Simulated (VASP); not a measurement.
Wanted: the native input for a VASP 6.6.1 run.

```
Task                   : relaxation of cell and atoms
Functional             : PBE
Potentials or basis    : VASP PAW PBE potentials, release 64 (Al, C)
Cutoff                 : 600 eV
k mesh                 : 7 × 7 × 7
Occupations            : gaussian, width 0.2 eV
Spin                   : no spin polarisation
Dipole correction      : no
Further INCAR settings : ALGO = Normal; EDIFF = 1e-07; IBRION = 2; EDIFFG = -0.08; NSW = 36; ISIF = 3
```

The structure of AlC lies in POSCAR:

```
AlC
1.0
    0.0000000000      2.2577809800      2.2577809800
    2.2577809800      0.0000000000      2.2577809800
    2.2577809800      2.2577809800      0.0000000000
Al C
1 1
Direct
    0.5000000000      0.5000000000      0.5000000000
    0.0000000000      0.0000000000      0.0000000000
```

The cell was generated, and may not be a known phase.

These files were run (other wordings do the same):

INCAR

```
ALGO     = Normal         # electronic algorithm
EDIFF    = 1E-7           # SCF threshold, eV
EDIFFG   = -0.08          # ionic threshold
ENCUT    = 600            # plane-wave cutoff, eV
GGA      = PE             # functional
GGA_COMPAT= F            
IBRION   = 2              # ionic algorithm
ISIF     = 3              # what is computed and relaxed
ISMEAR   = 0              # smearing method
LASPH    = T              # aspherical terms in the spheres
LCHARG   = F              # write CHGCAR
LREAL    = F              # projectors in reciprocal space
LWAVE    = F              # write WAVECAR
NELM     = 120            # most SCF steps
NELMIN   = 4            
NSW      = 36             # ionic steps
PREC     = Accurate       # precision mode
SIGMA    = 0.2            # smearing width, eV
```

KPOINTS

```
k-points
0
Gamma
  7 7 7
```

Potentials or basis: VASP PAW PBE potentials, release 64 (Al, C).

Command:

```sh
$ cat potpaw_PBE.64/Al/POTCAR potpaw_PBE.64/C/POTCAR > POTCAR
$ mpirun -np 1 vasp_std > vasp.out
```

It gave:

| Property | Result |
| --- | --- |
| Relaxed volume | 9.72 Å³/atom |
| Relaxed cell | a = 3.018 Å, b = 3.018 Å, c = 3.018 Å, α = 60.00°, β = 60.00°, γ = 60.00° |
| Space group after relaxing (to 0.1 Å) | Fm-3m (No. 225) |
| Energy gained by relaxing | 145.4 meV/atom |
| Ionic steps | 3 |
| Pressure after relaxing | 0.0 GPa |
| Band gap on the k mesh | zero (an odd number of electrons rules out a gap without spin polarisation) |

Caveat: the volume moved by over 15 % at a fixed basis, so the end points are rough; an odd number of electrons without spin polarisation forces a metal; a magnetic or distorted state may lie lower.

Wall time 9.7 s on 1 thread of Intel Xeon 8481C, on a shared host, peak memory 0.15 GiB.
